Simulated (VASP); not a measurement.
The system is Zn.

```
CELL_PARAMETERS angstrom
2.61436 0.00000 0.00000
-1.30718 2.26410 0.00000
0.00000 0.00000 4.87316
ATOMIC_POSITIONS crystal
Zn 0.33333 0.66667 0.25000
Zn 0.66667 0.33333 0.75000
```

- Program: VASP 6.6.1
- Task: relaxation of cell and atoms
- Functional: LDA
- Potentials or basis: VASP PAW LDA potentials, release 64 (Zn)
- Cutoff: 600 eV
- k mesh: 15 × 15 × 8
- Occupations: gaussian, width 0.1 eV
- Spin: no spin polarisation

At the start: pressure -4.8 GPa; volume 14.42 Å³/atom.

Problem. Where does the relaxation end?

Solution. Over 19 steps the energy falls by 14.2 meV/atom and the volume is 13.76 Å³/atom (-4.6 %); space group P6_3/mmc (No. 194, to 0.1 Å) before and after.

Step by step:
```
step  energy change (eV)  largest force (eV/Å)  pressure (GPa)  volume (Å³)
   1              0.0000                0.0000           -4.84        28.85
   2             -0.0258                0.0000            1.78        27.06
   3             -0.0282                0.0000            0.19        27.43
   4             -0.0282                0.0000            0.11        27.46
   5             -0.0284                0.0000            0.10        27.51
   6             -0.0284                0.0000            0.02        27.55
   7             -0.0284                0.0000           -0.06        27.54
   8             -0.0284                0.0000            0.14        27.53
   9             -0.0284                0.0000           -0.17        27.54
  10             -0.0284                0.0000            0.04        27.53
  11             -0.0284                0.0000           -0.01        27.54
  12             -0.0284                0.0000           -0.05        27.54
  13             -0.0284                0.0000            0.05        27.52
  14             -0.0284                0.0000            0.03        27.53
  15             -0.0284                0.0000           -0.04        27.53
  16             -0.0284                0.0000            0.03        27.53
  17             -0.0284                0.0000           -0.06        27.53
  18             -0.0284                0.0000            0.04        27.53
  19             -0.0284                0.0000           -0.01        27.53
```

Final structure:
```cif
data_structure
_symmetry_space_group_name_H-M 'P 1'
_symmetry_Int_Tables_number 1
_cell_length_a 2.5549
_cell_length_b 2.5549
_cell_length_c 4.8698
_cell_angle_alpha 90.000
_cell_angle_beta 90.000
_cell_angle_gamma 120.000
_cell_volume 27.53
loop_
_atom_site_label
_atom_site_type_symbol
_atom_site_fract_x
_atom_site_fract_y
_atom_site_fract_z
_atom_site_occupancy
Zn1 Zn 0.33333 0.66667 0.25000 1
Zn2 Zn 0.66667 0.33333 0.75000 1
```

The LDA cell relaxation behind this (2 atoms in its input) took 3.1 min of wall time on one MPI rank of Intel Xeon 6975P-C (Granite Rapids). Launch command: `mpirun -np 1 vasp_std > vasp.out`. The host was shared with other jobs, which can slow a run.
